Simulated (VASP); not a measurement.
# Cr in VASP: a series of runs, part 2 of 2

VASP 6.6.1. The steps go on from the part before.

### 4 Single point, PBE (biaxial strain in the a-b plane: -4.0 %, then relaxed in part)

Input file INCAR:

```
ALGO     = Fast           # electronic algorithm
EDIFF    = 1E-6           # SCF threshold, eV
ENCUT    = 520            # plane-wave cutoff, eV
GGA      = PE             # functional
ISIF     = 2              # what is computed and relaxed
ISMEAR   = 0              # smearing method
LASPH    = T              # aspherical terms in the spheres
LCHARG   = F              # write CHGCAR
LREAL    = F              # projectors in reciprocal space
LWAVE    = F              # write WAVECAR
NBANDS   = 19             # bands
NELM     = 100            # most SCF steps
PREC     = Accurate       # precision mode
SIGMA    = 0.1            # smearing width, eV
```

Input file KPOINTS:

```
k-points
0
Gamma
  18 18 18
```

Input file POSCAR:

```
Cr
1.0
    2.7339168156      0.0000000000      0.0000000000
    0.0000000000      2.7339168156      0.0000000000
    0.0000000000      0.0000000000      2.9266141611
Cr
2
Direct
    0.0000000000      0.0000000000      0.0000000000
    0.5000000000      0.5000000000      0.5000000000
```

Started as:

```sh
cat potpaw_PBE.64/Cr_pv/POTCAR > POTCAR
mpirun -np 1 vasp_std > vasp.out
```

Run time: 1.9 min. Hardware: 1 thread of Intel Xeon Platinum 8488C (Sapphire Rapids), shared host; peak memory 0.28 GiB.

It converged, with:

* Free energy: -18.8997 eV
* Pressure: 16.2 GPa
* Band gap on the k mesh: zero (band 12 reaches 13.41 eV, above the bottom of band 13 at 11.28 eV)

Stress tensor (GPa, compression positive):
```
24.47  0.00  0.00
 0.00 24.47  0.00
 0.00  0.00 -0.39
```

Levels at points of the mesh, in eV from the Fermi level:
```tsv
k point	band 10	band 11	band 12	band 13	band 14	band 15
(0.00, 0.00, 0.00)	-1.16	-1.16	-0.59	0.86	1.47	2.54
(0.50, 0.00, 0.00)	-1.94	-0.80	-0.80	-0.33	-0.33	0.66
(0.50, 0.50, 0.00)	-3.11	1.62	1.62	1.70	1.70	1.80
(0.00, 0.00, 0.50)	-2.14	-0.23	-0.23	-0.23	-0.23	0.88
(0.50, 0.00, 0.50)	-2.41	0.82	0.82	1.05	1.05	1.66
(0.50, 0.50, 0.50)	-2.37	-2.37	-2.37	1.47	1.47	1.84
```

Caveat: the cell differs from its parent crystal (biaxial strain in the a-b plane: -4.0 %, then relaxed in part); the run has no spin polarisation. Spin polarisation is off, so any magnetic state and its effect on volume and gap are missing.

### 5 Single point, PBE (biaxial strain in the a-b plane: -2.0 %, then relaxed in part)

Input file INCAR:

```
SYSTEM = Cr
PREC = Accurate
ENCUT = 520
EDIFF = 1E-6
ISMEAR = 0
SIGMA = 0.1
LREAL = .FALSE.
LASPH = .TRUE.
NELM = 60
ALGO = Fast
ISIF = 2
LWAVE = .FALSE.
LCHARG = .TRUE.
GGA = PE
LELF = .TRUE.
LVHAR = .TRUE.
NBANDS = 19
```

Input file KPOINTS:

```
Automatic mesh
0
G
  18 18 18
  0 0 0
```

Input file POSCAR:

```
Cr
1.0
    2.7908734160      0.0000000000      0.0000000000
    0.0000000000      2.7908734160      0.0000000000
    0.0000000000      0.0000000000      2.8829180847
Cr
2
Direct
    0.0000000000      0.0000000000      0.0000000000
    0.5000000000      0.5000000000      0.5000000000
```

Potentials or basis: VASP PAW PBE potentials, release 64 (Cr_pv).

Started as:

```sh
cat potpaw_PBE.64/Cr_pv/POTCAR > POTCAR
mpirun -np 1 vasp_std > vasp.out
```

OUTCAR:

```text
SYSTEM = Cr
   PREC = Accurate
   ENCUT = 520
   EDIFF = 1E-6
   ISMEAR = 0
   LREAL = .FALSE.
   LASPH = .TRUE.
   NELM = 60
   ISIF = 2
   GGA = PE

 ion  position               nearest neighbor table
   1  0.000  0.000  0.000-   2 2.44   2 2.44   2 2.44   2 2.44   2 2.44   2 2.44   2 2.44   2 2.44

   2  0.500  0.500  0.500-   1 2.44   1 2.44   1 2.44   1 2.44   1 2.44   1 2.44   1 2.44   1 2.44

  LATTYP: Found a simple tetragonal cell.
 ALAT       =     2.7908734160
 C/A-ratio  =     1.0329805960

  Lattice vectors:

[... 738 lines left out ...]

  FORCE on cell =-STRESS in cart. coord.  units (eV):
  Direction    XX          YY          ZZ          XY          YZ          ZX
  --------------------------------------------------------------------------------------
  -------------------------------------------------------------------------------------
  Total        1.5940294      1.5940294     -0.0789296      0.0000000      0.0000000     -0.0000000
  in kB      113.7350515    113.7350515     -5.6316775      0.0000000      0.0000000     -0.0000000
  external PRESSURE =      73.9461418 kB  Pullay stress =       0.0000000 kB

 VOLUME and BASIS-vectors are now :
 -----------------------------------------------------------------------------
  energy-cutoff  :      520.00
  volume of cell :       22.45
      direct lattice vectors                 reciprocal lattice vectors
     2.790873416  0.000000000  0.000000000     0.358310769  0.000000000  0.000000000
     0.000000000  2.790873416  0.000000000     0.000000000  0.358310769  0.000000000
     0.000000000  0.000000000  2.882918085     0.000000000  0.000000000  0.346870764

 POSITION                                       TOTAL-FORCE (eV/Angst)
 -----------------------------------------------------------------------------------
      0.00000      0.00000      0.00000        -0.000000      0.000000      0.000000
      1.39544      1.39544      1.44146         0.000000     -0.000000     -0.000000
 -----------------------------------------------------------------------------------
    total drift:                                0.000000      0.000000     -0.000000

  FREE ENERGIE OF THE ION-ELECTRON SYSTEM (eV)
  ---------------------------------------------------
  free  energy   TOTEN  =       -19.0027900855 eV

  energy  without entropy=      -18.9952359420  energy(sigma->0) =      -18.99901301
```

Wall time 2.1 min (1 thread of Intel Xeon Platinum 8488C (Sapphire Rapids), shared host); peak memory 0.29 GiB.

What came out:

* Free energy: -19.0028 eV
* Pressure: 7.4 GPa
* Band gap on the k mesh: zero (band 12 reaches 12.77 eV, above the bottom of band 13 at 10.90 eV)

Caveat: the cell differs from its parent crystal (biaxial strain in the a-b plane: -2.0 %, then relaxed in part); the run has no spin polarisation.

### 6 Single point, PBE (biaxial strain in the a-b plane: -2.0 %)

Input file INCAR:

```
SYSTEM = Cr
ALGO = Fast ; EDIFF = 1E-7
ENCUT = 520 ; GGA = PE
ISIF = 2 ; ISMEAR = 0
LASPH = .TRUE. ; LCHARG = .FALSE.
LREAL = .FALSE. ; LWAVE = .FALSE.
NBANDS = 19 ; NELM = 100
PREC = Accurate ; SIGMA = 0.1
```

Input file KPOINTS:

```
k-points
0
G
  18 18 18
  0 0 0
```

Edit POSCAR of step 5 so:

```diff
@@ -4,3 +4,3 @@
     0.0000000000      2.7908734160      0.0000000000
-    0.0000000000      0.0000000000      2.8829180847
+    0.0000000000      0.0000000000      2.8820039765
 Cr
```

Potentials or basis: VASP PAW PBE potentials, release 64 (Cr_pv).

Started as:

```sh
cat potpaw_PBE.64/Cr_pv/POTCAR > POTCAR
mpirun -np 1 vasp_std > vasp.out
```

Run time: 2.5 min. Hardware: 1 thread of Intel Xeon Platinum 8488C (Sapphire Rapids), shared host; peak memory 0.29 GiB.

It converged, with:

```yaml
Free_energy: -19.0028 eV
Pressure: 7.5 GPa
Band_gap_on_the_k_mesh: zero (band 12 reaches 12.77 eV, above the bottom of band 13 at 10.91 eV)
```

Stress tensor (GPa, compression positive):
```
11.49  0.00  0.00
 0.00 11.49  0.00
 0.00  0.00 -0.34
```

Levels at points of the mesh, in eV from the Fermi level:
```
           k point  band 8  band 9  band 10  band 11  band 12  band 13  band 14  band 15  band 16  band 17
(0.00, 0.00, 0.00)   -4.56   -4.46    -1.05    -1.05    -0.78     1.01     1.30     2.49     2.55     2.55
(0.50, 0.00, 0.00)   -3.96   -1.89    -1.89    -0.60    -0.60    -0.38    -0.38     0.65     0.65     2.79
(0.50, 0.50, 0.00)   -4.62   -2.79    -2.79     1.36     1.36     1.38     1.38     1.62     1.62     2.96
(0.00, 0.00, 0.50)   -4.16   -1.98    -1.98    -0.34    -0.34    -0.34    -0.34     0.76     0.76     2.35
(0.50, 0.00, 0.50)   -4.58   -2.46    -2.46     1.02     1.02     1.08     1.08     1.53     1.53     2.92
(0.50, 0.50, 0.50)   -2.52   -2.37    -2.37    -2.37    -2.37     1.50     1.50     1.67     1.67     7.10
```

Caveat: the cell differs from its parent crystal (biaxial strain in the a-b plane: -2.0 %); the run has no spin polarisation. Spin polarisation is off, so any magnetic state and its effect on volume and gap are missing.

### 7 Overview

```tsv
task	cell	k mesh	cutoff (eV)	gap on the mesh (eV)	pressure (GPa)
relaxation of cell and atoms	relaxed from a = 2.468 Å, angles 109.5°, 1 atom	20 × 20 × 20	600	none	0.0
single point	a = 2.734, b = 2.734, c = 2.916 Å, 2 atoms	18 × 18 × 18	520	none	17.0
single point	a = 2.734, b = 2.734, c = 2.927 Å, 2 atoms	18 × 18 × 18	520	none	16.2
single point	a = 2.791, b = 2.791, c = 2.883 Å, 2 atoms	18 × 18 × 18	520	none	7.4
single point	a = 2.791, b = 2.791, c = 2.882 Å, 2 atoms	18 × 18 × 18	520	none	7.5
```

Alike in all rows: level PBE; potentials or basis VASP PAW PBE potentials, release 64 (Cr_pv); no spin polarisation; smearing gaussian 0.1 eV.

Caveats: the run has no spin polarisation.

Total energies depend on the potentials used, so only differences within one code and one set of settings carry meaning.
